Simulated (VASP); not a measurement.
C:

```xyz
8
Lattice="2.5221 0.0000 0.0000 -1.2611 2.1842 0.0000 0.0000 0.0000 8.2371" Properties=species:S:1:pos:R:3 pbc="T T T"
C     1.2611    0.7281    6.9501
C     0.0000    1.4561    2.8315
C     1.2611    0.7281    5.4056
C     0.0000    1.4561    1.2870
C     0.0000    0.0000    7.4649
C     0.0000    0.0000    3.3463
C     0.0000    0.0000    4.8908
C     0.0000    0.0000    0.7722
```

Program: VASP 6.6.1. Alike in all runs: task single point; no spin polarisation; cell as given; smearing fermi-dirac 0.05 eV.

Q: Order these runs on this cell by their band gap on the k mesh, lowest first.
A. level PBE0; potentials or basis VASP PAW PBE potentials, release 64 (C); k mesh 8 × 8 × 2; cutoff (eV) 520; grid for exact exchange (PRECFOCK) Fast; share of exact exchange 0.25
B. level LDA; potentials or basis VASP PAW LDA potentials, release 64 (C_h); k mesh 12 × 12 × 4; cutoff (eV) 1300
C. level HSE06; potentials or basis VASP PAW PBE potentials, release 64 (C); k mesh 8 × 8 × 2; cutoff (eV) 520; grid for exact exchange (PRECFOCK) Fast; share of exact exchange 0.25; screening parameter 0.2079 1/Å

A: B (4.38 eV), C (5.59 eV), A (6.36 eV).

A k mesh can miss the band edges.

Wall time of the runs with 8 atoms in the input: LDA single point, 2.3 min on one MPI rank; HSE06 single point, 9.2 min on 2 MPI ranks; PBE0 single point, 10 min on 2 MPI ranks. They ran on Intel Xeon 6975P-C (Granite Rapids). Launch command of the longest: `mpirun -np 2 vasp_std > vasp.out`. This isn't a like-for-like benchmark. The hosts were shared, so the times are rough.
